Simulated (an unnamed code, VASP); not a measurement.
**HfOs in VASP and in the unnamed code**

Contents of POSCAR:

```
HfOs
1.0
    3.2066100000      0.0000000000      0.0000000000
    0.0000000000      3.2713900000      0.0000000000
    0.0000000000      0.0000000000      3.2390000000
Hf Os
1 1
Direct
    0.0000000000      0.0000000000      0.0000000000
    0.5000000000      0.5000000000      0.5000000000
```

File INCAR.step1:

```
PREC = Accurate
ENCUT = 520
ISMEAR = 0
SIGMA = 0.15
LREAL = False
LASPH = True
NELM = 80
NBANDS = 16
GGA = PE
ALGO = Normal
EDIFF = 1E-4
LWAVE = True
LCHARG = False
```

INCAR.step2

```
PREC = Accurate
ENCUT = 520
EDIFF = 1E-6
ISMEAR = 0
SIGMA = 0.15
LREAL = False
LASPH = True
NELM = 80
ALGO = Normal
ISIF = 2
LWAVE = False
LCHARG = False
METAGGA = R2SCAN
LMIXTAU = True
NBANDS = 16
ISTART = 1
```

KPOINTS

```
Automatic mesh
0
Gamma
  14 14 14
```

Input for the unnamed code:

```yaml
crystal:
  lattice:
    - [3.20661, 0.0, 0.0]
    - [0.0, 3.27139, 0.0]
    - [0.0, 0.0, 3.239]
  atoms:
    - { symbol: Hf, position: [0.0, 0.0, 0.0] }
    - { symbol: Os, position: [0.5, 0.5, 0.5] }
basis:
  ecutwfc: 500
kpoints:
  mp_grid: { grid: [14, 14, 14] }
hamiltonian:
  xc: r2scan
scf:
  occupations: { method: gaussian, width: 0.15 }
output:
  forces: true
  stress: true
  eigenvalues: true
```

Change from the starting cell: strain -0.0100 x Voigt [1, -1, 0, 0, 0, 0].

Alike in both runs: task single point; functional r2SCAN; k mesh 14 × 14 × 14; occupations gaussian, width 0.15 eV; no spin polarisation.

|  | VASP | unnamed code |
| --- | --- | --- |
| version | VASP 6.6.1 | unnamed code |
| potentials or method | VASP PAW PBE potentials, release 64 (Hf_pv, Os) | scalar-relativistic, plane waves, PAW |
| plane-wave cutoff (eV) | 520 | 500 |
| valence electrons in the cell | 18 | 42 |

The unnamed code gave:

- gap on the k mesh at the Fermi level (eV): none
- pressure (GPa): 1.2
- traceless stress, the component that is largest in VASP (GPa): 3.26

**Question.** Estimate VASP's values.

**Answer.** gap on the k mesh at the Fermi level (eV): none; pressure (GPa): 0.0; traceless stress, the component that is largest in VASP (GPa): 3.32.

VASP's potentials were made for PBE, not for r2SCAN. A gap of «none» marks a metal or a gap that the smearing closes. VASP's potentials hold 18 valence electrons a cell and the unnamed code's 42, so a difference there can come from the potentials and not from the codes.

Spin-orbit coupling is off throughout.

Cost of the runs:

- unnamed code: 57 s of wall time on 1 thread of an Arm Neoverse V2, started by `dft run input.yaml --threads 1 --pin off --max-ram 2560MiB --backend cpu --events-out ev --progress --plain --runs-dir out`.

Each time is that of a single run on a host shared with other jobs, which can slow it. A run may also have computed things that aren't shown. The unnamed code was a development build.
